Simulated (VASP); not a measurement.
Here is a VASP 6.6.1 calculation.

INCAR

```
PREC     = Accurate       # precision mode
ENCUT    = 500            # plane-wave cutoff, eV
EDIFF    = 1E-6           # SCF threshold, eV
ISMEAR   = 0              # smearing method
SIGMA    = 0.1            # smearing width, eV
LREAL    = F              # projectors in reciprocal space
LASPH    = T              # aspherical terms in the spheres
NELM     = 120            # most SCF steps
ALGO     = Normal         # electronic algorithm
ISIF     = 2              # what is computed and relaxed
LWAVE    = F              # write WAVECAR
LCHARG   = T              # write CHGCAR
GGA      = PE             # functional
LELF     = T              # ELF
LVHAR    = T            
NBANDS   = 14             # bands
GGA_COMPAT= F
```

The input KPOINTS:

```
Automatic mesh
0
Gamma
  6 6 6
```

POSCAR

```
SrB
1.0
    3.5120983791      0.0000000000      0.0000000000
    0.0000000000      3.5120983791      0.0000000000
    0.0000000000      0.0000000000      3.5120983791
Sr B
1 1
Direct
    0.5000000000      0.5000000000      0.5000000000
    0.0000000000      0.0000000000      0.0000000000
```

Potentials or basis: VASP PAW PBE potentials, release 64 (Sr_sv, B).

Launch:

```bash
$ cat potpaw_PBE.64/Sr_sv/POTCAR potpaw_PBE.64/B/POTCAR > POTCAR
$ mpirun -np 1 vasp_std > vasp.out
```

Question: What does it give for the band gap on the k mesh?

Answer: Zero (an odd number of electrons rules out a gap without spin polarisation).

Question: Estimate the pressure.

Answer: 0.1 GPa.

Caveat: an odd number of electrons without spin polarisation forces a metal; a magnetic or distorted state may lie lower.

Time and hardware: the PBE single point behind this (2 atoms in its input) took 19 s (wall time) on one MPI rank of Intel Xeon (Emerald Rapids). The host was shared, so the time is rough.
